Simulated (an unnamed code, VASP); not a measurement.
W: VASP beside the unnamed code

```
CELL_PARAMETERS angstrom
-1.62450 1.62450 1.57718
1.62450 -1.62450 1.57718
1.62450 1.62450 -1.57718
ATOMIC_POSITIONS crystal
W 0.00000 0.00000 0.00000
```

Change from the starting cell: strain +0.030 along x and y, +0.000 along z, atoms carried along.

Alike in both runs: task single point; functional PBEsol; k mesh 26 × 26 × 26; occupations gaussian, width 0.15 eV; no spin polarisation.

|  | VASP | unnamed code |
| --- | --- | --- |
| version | VASP 6.6.1 | unnamed code |
| potentials or method | VASP PAW PBE potentials, release 64 (W_sv) | scalar-relativistic, plane waves, PAW |
| plane-wave cutoff (eV) | 520 | 420 |
| valence electrons in the cell | 14 | 14 |

|  | VASP | unnamed code | unnamed code less VASP |
| --- | --- | --- | --- |
| gap on the k mesh at the Fermi level (eV) | none | none | - |
| pressure (GPa) | -16.4 | -16.8 | -0.42 |
| traceless stress, the component that is largest in VASP (GPa) | 5.69 | 5.68 | -0.003 |

VASP's potentials were made for PBE, not for PBEsol. A gap of «none» marks a metal or a gap that the smearing closes. The functional is the same, so the differences come from potentials, cutoffs and numerics.

Neither program's run includes spin-orbit coupling.

Cost of the runs:

- unnamed code: 16 s of wall time on 2 threads of an Intel Xeon at 2.5 GHz (Skylake/Cascade Lake), started by `dft run input.yaml --threads 2 --pin off --max-ram 5120MiB --backend cpu --events-out ev --progress --plain --runs-dir out`.

Each time is that of a single run on a shared host, so it is rough. A time includes anything else that the run computed. The unnamed code was a development build. These times show the scale of the cost.
